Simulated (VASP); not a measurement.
# Au3SBr (P6/mmm) in VASP: single point with PBE

Aim: the single point of Au3SBr with PBE.

Everything below comes from runs of VASP 6.6.1. Logs are shortened: lines on timing, memory, paths and dates and some standing lists are left out, and cuts for length are marked.

**1. The cell of the first run**

Symmetry: P6/mmm, No. 191, hexagonal system. The conventional cell has a = 5.634 Å, b = 5.634 Å, c = 5.085 Å, α = 90.00°, β = 90.00°, γ = 120.00°. S (site symmetry 6/mmm) has 2 Br at 2.54 Å within 3.4 Å. Within 3.8 Å of Au (site symmetry mmm) lie 4 Au at 2.82 Å and 2 Br at 2.82 Å and 4 S at 3.79 Å. Br (site symmetry 6/mmm) has 2 S at 2.54 Å and 6 Au at 2.82 Å within 3.4 Å.

The cell was generated, and may not be a known phase.

**2. Single point, PBE, collinear spin**

INCAR reads:

```
PREC = Accurate
ENCUT = 500
EDIFF = 1E-6
ISMEAR = 0
SIGMA = 0.1
LREAL = F
LASPH = T
NELM = 200
ALGO = Normal
ISIF = 2
LWAVE = F
LCHARG = F
ISPIN = 2
MAGMOM = 0 1 1 1 0
LORBIT = 11
LMAXMIX = 4
GGA = PE
NBANDS = 35
GGA_COMPAT = F
```

KPOINTS reads:

```
Automatic mesh
0
Gamma
  6 6 4
```

POSCAR reads:

```
Au3SBr
1.0
    5.6335840048      0.0000000000      0.0000000000
   -2.8167920024      4.8788268625      0.0000000000
    0.0000000000      0.0000000000      5.0851554777
S Au Br
1 3 1
Direct
    0.0000000000      0.0000000000      0.5000000000
    0.5000000000      0.0000000000      0.0000000000
    0.0000000000      0.5000000000      0.0000000000
    0.5000000000      0.5000000000      0.0000000000
    0.0000000000      0.0000000000      0.0000000000
```

Potentials or basis: VASP PAW PBE potentials, release 64 (S, Au, Br).

Started as:

```bash
$ cat potpaw_PBE.64/S/POTCAR potpaw_PBE.64/Au/POTCAR potpaw_PBE.64/Br/POTCAR > POTCAR
$ mpirun -np 1 vasp_std > vasp.out
```

OUTCAR:

```text
PREC = Accurate
   ENCUT = 500
   EDIFF = 1E-6
   ISMEAR = 0
   LREAL = F
   LASPH = T
   NELM = 200
   ISIF = 2
   ISPIN = 2
   LORBIT = 11
   GGA = PE

 ion  position               nearest neighbor table
   1  0.000  0.000  0.500-   5 2.54   5 2.54
   2  0.500  0.000  0.000-   3 2.82   4 2.82   4 2.82   3 2.82   5 2.82   5 2.82
   3  0.000  0.500  0.000-   2 2.82   5 2.82   5 2.82   2 2.82   4 2.82   4 2.82
   4  0.500  0.500  0.000-   2 2.82   5 2.82   2 2.82   5 2.82   3 2.82   3 2.82
   5  0.000  0.000  0.000-   1 2.54   1 2.54   4 2.82   3 2.82   3 2.82   4 2.82   2 2.82   2 2.82

  LATTYP: Found a hexagonal cell.
 ALAT       =     5.6335840048
 C/A-ratio  =     0.9026501555

  Lattice vectors:

 A1 = (   5.6335840048,   0.0000000000,   0.0000000000)
 A2 = (  -2.8167920024,   4.8788268625,   0.0000000000)
 A3 = (   0.0000000000,   0.0000000000,   5.0851554777)

Analysis of symmetry for initial positions (statically):
=====================================================================
 Subroutine PRICEL returns:
 Original cell was already a primitive cell.

 Routine SETGRP: Setting up the symmetry group for a
 hexagonal supercell.

 Subroutine GETGRP returns: Found 24 space group operations
 (whereof 24 operations were pure point group operations)
 out of a pool of 24 trial point group operations.

The static configuration has the point symmetry D_6h.

Analysis of symmetry for dynamics (positions and initial velocities):
=====================================================================
 Subroutine PRICEL returns:
 Original cell was already a primitive cell.

 Routine SETGRP: Setting up the symmetry group for a
 hexagonal supercell.

 Subroutine GETGRP returns: Found 24 space group operations
 (whereof 24 operations were pure point group operations)
 out of a pool of 24 trial point group operations.

The dynamic configuration has the point symmetry D_6h.

Analysis of structural, dynamic, and magnetic symmetry:
=====================================================================
 Subroutine PRICEL returns:
 Original cell was already a primitive cell.

 Routine SETGRP: Setting up the symmetry group for a
 hexagonal supercell.

 Subroutine GETGRP returns: Found 24 space group operations
 (whereof 24 operations were pure point group operations)
 out of a pool of 24 trial point group operations.

The overall configuration has the point symmetry D_6h.

 Subroutine INISYM returns: Found 24 space group operations
 (whereof 24 operations are pure point group operations),
 and found     1 'primitive' translations

[... 132 lines left out ...]
 NGX is ok and might be reduce to    42

 number of electron      46.0000000 magnetization       0.1443829

 number of electron      46.0000001 magnetization      -0.6076115

 Free energy of the ion-electron system (eV)
  ---------------------------------------------------
  ext. energy  EPLUGINS =         0.00000000
  ---------------------------------------------------
  free energy    TOTEN  =       -11.39698222 eV

  energy without entropy =      -11.38021949  energy(sigma->0) =      -11.38860085

 E-fermi :   2.4240     XC(G=0):  -8.9622

 val. band max:        2.4109034142   @ k =   0.1667   0.1667   0.2500
 cond. band min:       2.4851619172   @ k =   0.1667   0.1667   0.5000
 fundamental gap:      0.0742585031
 Fermi energy:         2.4239870112

 spin component 1

 k-point     1 :       0.0000    0.0000    0.0000
  band No.  band energies     occupation
      1     -14.5564      1.00000
      2      -7.9147      1.00000
      3      -3.9897      1.00000
      4      -3.5406      1.00000
      5      -2.7029      1.00000
      6      -2.7029      1.00000
[... 787 lines left out ...]
     34      12.7330      0.00000
     35      14.0352      0.00000
 Fermi energy:         2.4239870112

 spin component 2

 k-point     1 :       0.0000    0.0000    0.0000
  band No.  band energies     occupation
      1     -14.6019      1.00000
      2      -8.3689      1.00000
      3      -4.0338      1.00000
      4      -3.5478      1.00000
      5      -2.7674      1.00000
      6      -2.7674      1.00000
[... 787 lines left out ...]
     34      12.5766      0.00000
     35      13.9343      0.00000

------------------------ aborting loop because EDIFF is reached ----------------------------------------

  FORCE on cell =-STRESS in cart. coord.  units (eV):
  Direction    XX          YY          ZZ          XY          YZ          ZX
  --------------------------------------------------------------------------------------
  -------------------------------------------------------------------------------------
  Total        0.0326911      0.0326911      0.1452179     -0.0000000     -0.0000000      0.0000000
  in kB        0.3747450      0.3747450      1.6646624     -0.0000000     -0.0000000      0.0000000
  external PRESSURE =       0.8047175 kB  Pullay stress =       0.0000000 kB

 VOLUME and BASIS-vectors are now :
 -----------------------------------------------------------------------------
  energy-cutoff  :      500.00
  volume of cell :      139.77
      direct lattice vectors                 reciprocal lattice vectors
     5.633584005  0.000000000  0.000000000     0.177506894  0.102483653  0.000000000
    -2.816792002  4.878826863  0.000000000     0.000000000  0.204967306  0.000000000
     0.000000000  0.000000000  5.085155478     0.000000000  0.000000000  0.196650821

 POSITION                                       TOTAL-FORCE (eV/Angst)
 -----------------------------------------------------------------------------------
      0.00000      0.00000      2.54258        -0.000000      0.000000      0.000000
      2.81679      0.00000      0.00000        -0.000000      0.000000      0.000000
     -1.40840      2.43941      0.00000         0.000000      0.000000      0.000000
      1.40840      2.43941      0.00000         0.000000      0.000000      0.000000
      0.00000      0.00000      0.00000        -0.000000      0.000000      0.000000
 -----------------------------------------------------------------------------------
    total drift:                                0.000000      0.000000     -0.000000

  FREE ENERGIE OF THE ION-ELECTRON SYSTEM (eV)
  ---------------------------------------------------
  free  energy   TOTEN  =       -11.3969822228 eV

  energy  without entropy=      -11.3802194855  energy(sigma->0) =      -11.38860085

 total charge

# of ion       s       p       d       tot
------------------------------------------
    1        1.402   2.165   0.000   3.567
    2        0.560   0.193   8.825   9.578
    3        0.560   0.193   8.825   9.578
    4        0.560   0.193   8.825   9.578
    5        1.673   2.897   0.114   4.685
--------------------------------------------------
tot          4.755   5.641  26.588  36.985

 magnetization (x)

# of ion       s       p       d       tot
------------------------------------------
    1       -0.007  -0.306   0.000  -0.313
    2       -0.004  -0.000  -0.013  -0.017
    3       -0.004  -0.000  -0.013  -0.017
    4       -0.004  -0.000  -0.013  -0.017
    5       -0.001  -0.031   0.001  -0.031
--------------------------------------------------
tot         -0.021  -0.338  -0.037  -0.395
```

Wall time 4.8 min (1 thread of Intel Xeon (Emerald Rapids), shared host); peak memory 0.4 GiB.

What came out:

| Item | Value |
| --- | --- |
| Free energy | -11.3970 eV |
| Pressure | 0.1 GPa |
| Net moment | -0.61 μB per cell |
| Site moments | S -0.31; Au -0.02; Br -0.03 μB |
| Valence electrons inside the program's atomic spheres | S 3.57; Au 9.58; Br 4.68 |

Caveat: a moment this small can come from the mesh or the smearing; spin-orbit coupling is left out, which moves the levels of the heavy elements.
